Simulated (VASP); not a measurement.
A run of VASP 6.6.1 is set up as follows.

File POSCAR:

```
CoO
1.0
    0.0000000000      2.1054584591      2.1054584591
    2.1054584591      0.0000000000      2.1054584591
    2.1054584591      2.1054584591      0.0000000000
Co O
1 1
Direct
    0.0000000000      0.0000000000      0.0000000000
    0.5000000000      0.5000000000      0.5000000000
```

INCAR.step1

```
PREC = Accurate
ENCUT = 660
ISMEAR = 0
SIGMA = 0.1
LREAL = F
LASPH = T
NELM = 200
ISPIN = 2
MAGMOM = 2.88 0.33
LMAXMIX = 4
NBANDS = 18
GGA = PE
ALGO = Normal
EDIFF = 1E-5
LWAVE = T
LCHARG = F
GGA_COMPAT = F
```

Contents of INCAR.step2:

```
PREC = Accurate
ENCUT = 660
EDIFF = 1E-6
ISMEAR = 0
SIGMA = 0.1
LREAL = F
LASPH = T
NELM = 200
ALGO = Normal
ISIF = 2
LWAVE = F
LCHARG = F
ISPIN = 2
MAGMOM = 2.88 0.33
LORBIT = 11
LMAXMIX = 4
METAGGA = R2SCAN
LMIXTAU = T
NBANDS = 18
ISTART = 1
GGA_COMPAT = F
```

File KPOINTS:

```
Automatic mesh
0
Gamma
  16 16 16
```

Potentials or basis: VASP PAW PBE potentials, release 64 (Co, O).

The run is started by

```console
$ cat potpaw_PBE.64/Co/POTCAR potpaw_PBE.64/O/POTCAR > POTCAR
$ cp INCAR.step1 INCAR
$ mpirun -np 1 vasp_std > vasp.out
$ cp INCAR.step2 INCAR
$ mpirun -np 1 vasp_std > vasp.out
```

**Question.** What does it give for the net moment?

**Answer.** 3.00 μB per cell.

**Question.** Estimate the pressure.

**Answer.** -0.5 GPa.

**Question.** Predict the site moments.

**Answer.** Co +2.69; O +0.29 μB.

**Question.** What does it give for the band gap on the k mesh?

**Answer.** Zero (filled and empty bands overlap).

Caveat: the PAW data sets were made with another functional, which shifts forces and pressure a little; a cell with one magnetic atom can't hold antiferromagnetic order, which such compounds often take; semilocal functionals often make such compounds metallic where correlation or magnetic order opens a gap, which also shifts bond lengths. With open d or f shells a metallic result of r2SCAN can be an artefact of self-interaction; +U or a hybrid may open a gap.

The r2SCAN single point behind this (2 atoms in its input) took 14 min of wall time on one MPI rank of virtual AMD Turin. The host was shared with other jobs.
